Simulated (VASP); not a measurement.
# Cl2O (antifluorite type): single point with PBE

Cl2O (antifluorite type):

```xyz
3
Lattice="0.0000 2.9487 2.9487 2.9487 0.0000 2.9487 2.9487 2.9487 0.0000" Properties=species:S:1:pos:R:3 pbc="T T T"
Cl    1.4744    1.4744    1.4744
Cl    4.4231    4.4231    4.4231
O     0.0000    0.0000    0.0000
```

- Program: VASP 6.6.1
- Task: single point
- Functional: PBE
- Potentials or basis: VASP PAW PBE potentials, release 64 (Cl, O)
- Cutoff: 520 eV
- k mesh: 11 × 11 × 11
- Occupations: fermi-dirac, width 0.0612256 eV
- Spin: no spin polarisation
- Dipole correction: no
- Further INCAR settings: ALGO = Normal; EDIFF = 1e-07; NBANDS = 17

```yaml
Pressure: 2.8 GPa
Band_gap_on_the_k_mesh: zero (bands 10 and 11 overlap by 0.33 eV)
```

Levels at points of the mesh, in eV from the Fermi level:
```csv
k point,band 8,band 9,band 10,band 11,band 12,band 13
"(0.00, 0.00, 0.00)",-2.73,-2.73,0.26,0.26,0.26,9.07
```

Run time: 53 s on 1 thread of Intel(R) Xeon(R) Platinum 8488C (Sapphire Rapids), on a shared host, peak memory 0.19 GiB.
